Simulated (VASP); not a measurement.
# ZnCdSe4S2 (P-4m2) in VASP: single point with PBE

Aim: the single point of ZnCdSe4S2 with PBE.

All numbers are computed with VASP 6.6.1; they aren't measurements. Logs are shortened: lines on timing, memory, paths and dates and some standing lists are left out, and cuts for length are marked.

### Step 1. The cell of the first run

The structure is tetragonal, space group P-4m2 (No. 115). Conventional cell: a = 4.480 Å, b = 4.480 Å, c = 12.116 Å, α = 90.00°, β = 90.00°, γ = 90.00°. Zn (site symmetry -4m2) has 4 S at 2.55 Å and 4 Cd at 3.17 Å within 3.4 Å. Within 3.4 Å of Cd (site symmetry -4m2) lie 4 S at 2.55 Å and 4 Zn at 3.17 Å. Se (site symmetry 2mm) has 1 Se at 2.20 Å within 2.9 Å. Within 2.9 Å of Se (site symmetry 2mm) lie 1 Se at 2.20 Å. Within 3.4 Å of S (site symmetry 2mm) lie 2 Zn at 2.55 Å and 2 Cd at 2.55 Å.

### Step 2. Single point, PBE

Contents of INCAR:

```
PREC     = Accurate       # precision mode
ENCUT    = 500            # plane-wave cutoff, eV
EDIFF    = 1E-6           # SCF threshold, eV
ISMEAR   = 0              # smearing method
SIGMA    = 0.1            # smearing width, eV
LREAL    = F              # projectors in reciprocal space
LASPH    = T              # aspherical terms in the spheres
NELM     = 120            # most SCF steps
ALGO     = Normal         # electronic algorithm
ISIF     = 2              # what is computed and relaxed
LWAVE    = F              # write WAVECAR
LCHARG   = F              # write CHGCAR
GGA      = PE             # functional
NBANDS   = 40             # bands
GGA_COMPAT= F
```

Contents of KPOINTS:

```
regular mesh
0
Gamma
  8 8 4
```

Contents of POSCAR:

```
ZnCdSe4S2
1.0
    4.4804953083      0.0000000000      0.0000000000
    0.0000000000      4.4804953083      0.0000000000
    0.0000000000      0.0000000000     12.1156177374
Zn Cd Se S
1 1 4 2
Direct
    0.0000000000      0.0000000000      0.0000000000
    0.5000000000      0.5000000000      0.0000000000
    0.0000000000      0.0000000000      0.5906715791
    0.0000000000      0.0000000000      0.4093284209
    0.5000000000      0.5000000000      0.5906800528
    0.5000000000      0.5000000000      0.4093199472
    0.0000000000      0.5000000000      0.1010391612
    0.5000000000      0.0000000000      0.8989608388
```

Potentials or basis: VASP PAW PBE potentials, release 64 (Zn, Cd, Se, S).

Run with:

```
> cat potpaw_PBE.64/Zn/POTCAR potpaw_PBE.64/Cd/POTCAR potpaw_PBE.64/Se/POTCAR potpaw_PBE.64/S/POTCAR > POTCAR
> mpirun -np 1 vasp_std > vasp.out
```

OUTCAR:

```text
PREC = Accurate
   ENCUT = 500
   EDIFF = 1E-6
   ISMEAR = 0
   LREAL = F
   LASPH = T
   NELM = 120
   ISIF = 2
   GGA = PE

 ion  position               nearest neighbor table
   1  0.000  0.000  0.000-   7 2.55   8 2.55   7 2.55   8 2.55   2 3.17   2 3.17   2 3.17   2 3.17

   2  0.500  0.500  0.000-   7 2.55   8 2.55   8 2.55   7 2.55   1 3.17   1 3.17   1 3.17   1 3.17

   3  0.000  0.000  0.591-   4 2.20
   4  0.000  0.000  0.409-   3 2.20
   5  0.500  0.500  0.591-   6 2.20
   6  0.500  0.500  0.409-   5 2.20
   7  0.000  0.500  0.101-   1 2.55   2 2.55   1 2.55   2 2.55
   8  0.500  0.000  0.899-   1 2.55   2 2.55   2 2.55   1 2.55

  LATTYP: Found a simple tetragonal cell.
 ALAT       =     4.4804953083
 C/A-ratio  =     2.7040799965

  Lattice vectors:

 A1 = (   4.4804953083,   0.0000000000,   0.0000000000)
 A2 = (   0.0000000000,   4.4804953083,   0.0000000000)
 A3 = (   0.0000000000,   0.0000000000,  12.1156177374)

Analysis of symmetry for initial positions (statically):
=====================================================================
 Subroutine PRICEL returns:
 Original cell was already a primitive cell.

 Routine SETGRP: Setting up the symmetry group for a
 simple tetragonal supercell.

 Subroutine GETGRP returns: Found  8 space group operations
 (whereof  8 operations were pure point group operations)
 out of a pool of 16 trial point group operations.

The static configuration has the point symmetry D_2d.

Analysis of symmetry for dynamics (positions and initial velocities):
=====================================================================
 Subroutine PRICEL returns:
 Original cell was already a primitive cell.

 Routine SETGRP: Setting up the symmetry group for a
 simple tetragonal supercell.

 Subroutine GETGRP returns: Found  8 space group operations
 (whereof  8 operations were pure point group operations)
 out of a pool of 16 trial point group operations.

The dynamic configuration has the point symmetry D_2d.

 Subroutine INISYM returns: Found  8 space group operations
 (whereof  8 operations are pure point group operations),
 and found     1 'primitive' translations

----------------------------------------------------------------------------------------

                                     Primitive cell

  volume of cell :     243.2191

  direct lattice vectors                    reciprocal lattice vectors
     4.480495308  0.000000000  0.000000000     0.223189610  0.000000000  0.000000000
     0.000000000  4.480495308  0.000000000     0.000000000  0.223189610  0.000000000
     0.000000000  0.000000000 12.115617737     0.000000000  0.000000000  0.082538094

  length of vectors
     4.480495308  4.480495308 12.115617737     0.223189610  0.223189610  0.082538094

  position of ions in fractional coordinates (direct lattice)
     0.000000000  0.000000000  0.000000000
     0.500000000  0.500000000  0.000000000
     0.000000000  0.000000000  0.590671579
     0.000000000  0.000000000  0.409328421
     0.500000000  0.500000000  0.590680053
     0.500000000  0.500000000  0.409319947
     0.000000000  0.500000000  0.101039161
     0.500000000  0.000000000  0.898960839

  ion indices of the primitive-cell ions
   primitive index   ion index
                 1           1
                 2           2
                 3           3
                 4           4
                 5           5
                 6           6
                 7           7
                 8           8

----------------------------------------------------------------------------------------

 KPOINTS: regular mesh

Automatic generation of k-mesh.
 Grid dimensions read from file:
 generate k-points for:    8    8    4

 Generating k-lattice:

  Cartesian coordinates                     Fractional coordinates (reciprocal lattice)
     0.027898701  0.000000000  0.000000000     0.125000000  0.000000000  0.000000000
     0.000000000  0.027898701  0.000000000     0.000000000  0.125000000  0.000000000
     0.000000000  0.000000000  0.020634524     0.000000000  0.000000000  0.250000000

  Length of vectors
     0.027898701  0.027898701  0.020634524

  Shift w.r.t. Gamma in fractional coordinates (k-lattice)
     0.000000000  0.000000000  0.000000000

 Subroutine IBZKPT returns following result:
 ===========================================

 Found     45 irreducible k-points:

 Following reciprocal coordinates:
            Coordinates               Weight
  0.000000  0.000000  0.000000      1.000000
  0.125000  0.000000  0.000000      4.000000
  0.250000  0.000000  0.000000      4.000000
  0.375000  0.000000  0.000000      4.000000
  0.500000  0.000000  0.000000      2.000000
  0.125000  0.125000  0.000000      4.000000
[... 16 lines left out ...]
  0.375000  0.125000  0.250000     16.000000
  0.500000  0.125000  0.250000      8.000000
 [... further k-points ...]
   k-points           NKPTS =     45   k-points in BZ     NKDIM =     45   number of bands    NBANDS=     40
   number of dos      NEDOS =    301   number of ions     NIONS =      8
   total plane-waves  NPLWV = 116640
   dimension x,y,z NGX =    36 NGY =   36 NGZ =   90
   dimension x,y,z NGXF=    72 NGYF=   72 NGZF=  180
   ions per type =               1   1   4   2
   NGX,Y,Z   is equivalent  to a cutoff of  13.36, 13.36, 12.35 a.u.
   NGXF,Y,Z  is equivalent  to a cutoff of  26.72, 26.72, 24.70 a.u.
 SYSTEM =  unknown system
   PREC   = accura    normal or accurate (medium, high low for compatibility)
   ISTART =      0    job   : 0-new  1-cont  2-samecut
   ICHARG =      2    charge: 1-file 2-atom 10-const
   ISPIN  =      1    spin polarized calculation?
   LNONCOLLINEAR =      F non collinear calculations
   LSORBIT =      F    spin-orbit coupling
   LASPH  =      T    aspherical Exc in radial PAW
   ENCUT  =  500.0 eV  36.75 Ry    6.06 a.u.   8.17  8.17 22.09*2*pi/ulx,y,z
   NELM   =    120;   NELMIN=  2; NELMDL= -5     # of ELM steps
   EDIFF  = 0.1E-05   stopping-criterion for ELM
   LREAL  =      F    real-space projection
   EDIFFG = 0.1E-04   stopping-criterion for IOM
   NSW    =      0    number of steps for IOM
   IBRION =     -1    ionic relax: 0-MD 1-quasi-New 2-CG
   NFREE  =      0    steps in history (QN), initial steepest desc. (CG)
   ISIF   =      2    stress and relaxation
   ISYM   =      2    0-nonsym 1-usesym 2-fastsym
   POTIM  = 0.5000    time-step for ionic-motion
   TEBEG  =    0.0;   TEEND  =   0.0 temperature during run
   PSTRESS=    0.0 pullay stress
   NELECT =      60.0000    total number of electrons
   NUPDOWN=      -1.0000    fix difference up-down
   EMIN   =  10.00;   EMAX   =-10.00  energy-range for DOS
   EFERMI =   0.00;   METHOD = LEGACY
   ISMEAR =     0;   SIGMA  =   0.10  broadening in eV -4-tet -1-fermi 0-gaus
   EFERMI_NEDOS =   21; number of points for ismear=-14 and -15
   IALGO  =     38    algorithm
   IMIX   =      4    mixing-type and parameters
     AMIX     =   0.40;   BMIX     =  1.00
     AMIX_MAG =   1.60;   BMIX_MAG =  1.00
  volume/ion in A,a.u.               =      30.40       205.17
  Fermi-wavevector in a.u.,A,eV,Ry     =   1.026737  1.940252 14.343121  1.054190
  Thomas-Fermi vector in A             =   2.160646
   LORBIT       =      0    0 simple, 1 ext, 2 COOP (PROOUT), +10 PAW based schemes
   GGA     = PE    functional components
   LHFCALC =     F    Hartree Fock is set to
   AEXX    =    0.0000 exact exchange contribution
   IVDW    =     0    specifies the selected vdW correction
   LEPSILON=     F    determine dielectric tensor
   LRPA    =     F    only Hartree local field effects (RPA)
 non-spin polarized calculation
 Gauss-broadening in eV      SIGMA  =   0.10
  energy-cutoff  :      500.00
  volume of cell :      243.22
 maximum number of plane-waves:      6240
 NGX is ok and might be reduce to    36
   NGX = 17   NGY = 17   NGZ = 45

 number of electron      60.0000019 magnetization

 Free energy of the ion-electron system (eV)
  ---------------------------------------------------
  ext. energy  EPLUGINS =         0.00000000
  ---------------------------------------------------
  free energy    TOTEN  =       -24.90851851 eV

  energy without entropy =      -24.89210778  energy(sigma->0) =      -24.90031315

 E-fermi :   1.6434     XC(G=0):  -7.9653

 val. band max:        1.6076482772   @ k =   0.5000   0.3750   0.5000
 cond. band min:       1.6615153790   @ k =   0.3750   0.1250   0.5000
 fundamental gap:      0.0538671019
 Fermi energy:         1.6433956861

 k-point     1 :       0.0000    0.0000    0.0000
  band No.  band energies     occupation
      1     -14.0102      2.00000
      2     -12.2335      2.00000
      3     -12.1809      2.00000
      4     -11.6030      2.00000
      5     -10.3679      2.00000
      6      -8.3056      2.00000
[... 32 lines left out ...]
     39       6.2539      0.00000
     40       6.7592      0.00000

 k-point     2 :       0.1250    0.0000    0.0000
  band No.  band energies     occupation
      1     -13.9518      2.00000
      2     -12.3121      2.00000
      3     -12.1381      2.00000
      4     -11.6019      2.00000
      5     -10.3031      2.00000
      6      -8.4024      2.00000
[... 32 lines left out ...]
     39       6.2155      0.00000
     40       6.7259      0.00000

 k-point     3 :       0.2500    0.0000    0.0000
  band No.  band energies     occupation
      1     -13.7820      2.00000
      2     -12.5305      2.00000
      3     -12.0235      2.00000
      4     -11.6085      2.00000
      5     -10.1141      2.00000
      6      -8.6675      2.00000
[... 853 lines left out ...]
  band No.  band energies     occupation
      1     -13.4838      2.00000
      2     -12.8564      2.00000
      3     -11.8436      2.00000
      4     -11.6322      2.00000
      5      -9.7772      2.00000
      6      -9.0523      2.00000
[... 32 lines left out ...]
     39       6.0470      0.00000
     40       6.7858      0.00000

 k-point    24 :       0.5000    0.1250    0.2500
  band No.  band energies     occupation
      1     -13.1771      2.00000
      2     -13.1765      2.00000
      3     -11.7225      2.00000
      4     -11.7061      2.00000
      5      -9.4262      2.00000
      6      -9.4249      2.00000
[... 32 lines left out ...]
     39       6.5081      0.00000
     40       6.8634      0.00000

 [... further k-points ...]

------------------------ aborting loop because EDIFF is reached ----------------------------------------

  FORCE on cell =-STRESS in cart. coord.  units (eV):
  Direction    XX          YY          ZZ          XY          YZ          ZX
  --------------------------------------------------------------------------------------
  -------------------------------------------------------------------------------------
  Total        0.1415661      0.1415661      0.3124060      0.0000000      0.0000000      0.0000000
  in kB        0.9325505      0.9325505      2.0579381      0.0000000      0.0000000      0.0000000
  external PRESSURE =       1.3076797 kB  Pullay stress =       0.0000000 kB

 VOLUME and BASIS-vectors are now :
 -----------------------------------------------------------------------------
  energy-cutoff  :      500.00
  volume of cell :      243.22
      direct lattice vectors                 reciprocal lattice vectors
     4.480495308  0.000000000  0.000000000     0.223189610  0.000000000  0.000000000
     0.000000000  4.480495308  0.000000000     0.000000000  0.223189610  0.000000000
     0.000000000  0.000000000 12.115617737     0.000000000  0.000000000  0.082538094

 POSITION                                       TOTAL-FORCE (eV/Angst)
 -----------------------------------------------------------------------------------
      0.00000      0.00000      0.00000         0.000000     -0.000000      0.000000
      2.24025      2.24025      0.00000         0.000000      0.000000      0.000000
      0.00000      0.00000      7.15635         0.000000     -0.000000      0.048677
      0.00000      0.00000      4.95927        -0.000000     -0.000000     -0.048677
      2.24025      2.24025      7.15645         0.000000     -0.000000      0.043014
      2.24025      2.24025      4.95916         0.000000     -0.000000     -0.043014
      0.00000      2.24025      1.22415         0.000000     -0.000000      0.048346
      2.24025      0.00000     10.89147         0.000000     -0.000000     -0.048346
 -----------------------------------------------------------------------------------
    total drift:                                0.000000      0.000000     -0.000000

  FREE ENERGIE OF THE ION-ELECTRON SYSTEM (eV)
  ---------------------------------------------------
  free  energy   TOTEN  =       -24.9085185112 eV

  energy  without entropy=      -24.8921077810  energy(sigma->0) =      -24.90031315
```

It took 11 min on 1 thread of Oxide Virtual Turin-like, shared host; peak memory 0.58 GiB.

Results:

```
Free energy            : -24.9085 eV
Pressure               : 0.1 GPa
Largest force          : 0.049 eV/Å
Band gap on the k mesh : zero (bands 30 and 31 overlap by 0.57 eV)
```

Forces in eV/Å, atoms in the order of the input:
```
Zn   0.000  0.000  0.000
Cd   0.000  0.000  0.000
Se   0.000  0.000  0.049
Se   0.000  0.000 -0.049
Se   0.000  0.000  0.043
Se   0.000  0.000 -0.043
S    0.000  0.000  0.048
S    0.000  0.000 -0.048
```

Stress tensor (GPa, compression positive):
```
0.09 0.00 0.00
0.00 0.09 0.00
0.00 0.00 0.21
```

Levels at points of the mesh, in eV from the Fermi level:
| k point | band 26 | band 27 | band 28 | band 29 | band 30 | band 31 | band 32 | band 33 | band 34 | band 35 |
| --- | --- | --- | --- | --- | --- | --- | --- | --- | --- | --- |
| (0.00, 0.00, 0.00) | -2.09 | -1.75 | -1.75 | -0.44 | -0.44 | -0.23 | 0.80 | 1.61 | 2.06 | 2.12 |
| (0.50, 0.00, 0.00) | -2.87 | -2.40 | -2.19 | -0.41 | -0.40 | -0.29 | -0.29 | 0.73 | 1.41 | 2.86 |
| (0.50, 0.50, 0.00) | -3.20 | -2.79 | -2.79 | 0.28 | 0.28 | 2.81 | 2.81 | 2.93 | 2.93 | 2.99 |
| (0.00, 0.00, 0.50) | -1.99 | -1.76 | -1.76 | -0.44 | -0.44 | -0.27 | 0.45 | 1.90 | 2.12 | 2.12 |
| (0.50, 0.00, 0.50) | -2.88 | -2.44 | -2.24 | -0.40 | -0.40 | -0.29 | -0.29 | 0.80 | 1.54 | 2.70 |
| (0.50, 0.50, 0.50) | -3.16 | -2.81 | -2.81 | 0.28 | 0.28 | 2.61 | 2.81 | 2.81 | 2.83 | 3.02 |

Caveat: semilocal functionals underestimate gaps, and a narrow one can read as zero.

The gap in the log of VASP goes by the Fermi energy; the results here count the filled bands.